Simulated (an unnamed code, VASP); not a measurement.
# NiSO: VASP beside the unnamed code

```
CELL_PARAMETERS angstrom
3.41442 0.00000 0.00000
-1.70721 2.92740 0.00000
0.00000 0.00000 29.09659
ATOMIC_POSITIONS crystal
Ni 0.33131 0.66262 0.30950
O 0.66905 0.33809 0.33844
S 0.66631 0.33262 0.28000
```

Change from the starting cell: uniaxial_y strain -1.0%.

Alike in both runs: task single point; functional PBE; k mesh 12 × 12 × 1; occupations fermi-dirac, width 0.02 eV; no spin polarisation.

|  | VASP | unnamed code |
| --- | --- | --- |
| version | VASP 6.6.1 | unnamed code |
| potentials or method | VASP PAW PBE potentials, release 64 (Ni, O, S) | plane waves, PAW |
| plane-wave cutoff (eV) | 520 | 420 |
| valence electrons in the cell | 22 | 30 |

|  | VASP | unnamed code | unnamed code less VASP |
| --- | --- | --- | --- |
| rms of the force components (eV/Å) | 0.178 | 0.210 | +0.0327 |

Atom by atom the forces differ by 0.033 eV/Å (rms over components). With one functional, cell and mesh, what is left measures potentials, basis and numerics. VASP's potentials hold 22 valence electrons a cell and the unnamed code's 30, so a difference there can come from the potentials and not from the codes.

How long it took:

- unnamed code: 25 s of wall time on 4 threads of an Intel Xeon at 2.5 GHz (Skylake/Cascade Lake), started by `dft run input.yaml --threads 4 --pin off --max-ram 5529MiB --backend cpu --events-out ev --progress --plain --runs-dir out`.

Each time is that of a single run on a host shared with other jobs, which can slow it. A time includes anything else that the run computed. The unnamed code was a development build.
